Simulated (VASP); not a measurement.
BeTe: single point with r2SCAN

Crystal: BeTe.

```
CELL_PARAMETERS angstrom
0.00000 2.82862 2.82862
2.82862 0.00000 2.82862
2.82862 2.82862 0.00000
ATOMIC_POSITIONS crystal
Be 0.00000 0.00000 0.00000
Te 0.25000 0.25000 0.25000
```

```
Program                : VASP 6.6.1
Task                   : single point
Functional             : r2SCAN
Potentials or basis    : VASP PAW PBE potentials, release 64 (Be, Te)
Cutoff                 : 660 eV
k mesh                 : 4 × 4 × 4
Occupations            : gaussian, width 0.01 eV
Spin                   : no spin polarisation
Dipole correction      : no
Further INCAR settings : ALGO = Normal; EDIFF = 1e-06; NBANDS = 11
```

```yaml
Pressure: 0.6 GPa
Band_gap_on_the_k_mesh: 2.36 eV, indirect (least direct gap 4.02 eV)
```

Levels at points of the mesh, in eV from the valence-band top:
```
           k point  band 2  band 3  band 4  band 5  band 6  band 7
(0.00, 0.00, 0.00)    0.00    0.00    0.00    4.02    4.02    4.02
(0.50, 0.00, 0.00)   -5.68   -1.15   -1.15    3.51    5.02    5.02
(0.50, 0.50, 0.00)   -5.27   -2.70   -2.70    2.36    3.00   10.48
```

It took 40 s on 1 thread of AMD EPYC 7R13 Processor (Zen 3) (shared host), peak memory 0.19 GiB.

Caveat: the k points lie up to 0.48 Å⁻¹ apart; the PAW data sets were made with another functional, which shifts forces and pressure a little; spin-orbit coupling is left out, which moves the levels of the heavy elements. A k mesh can miss the band edges.
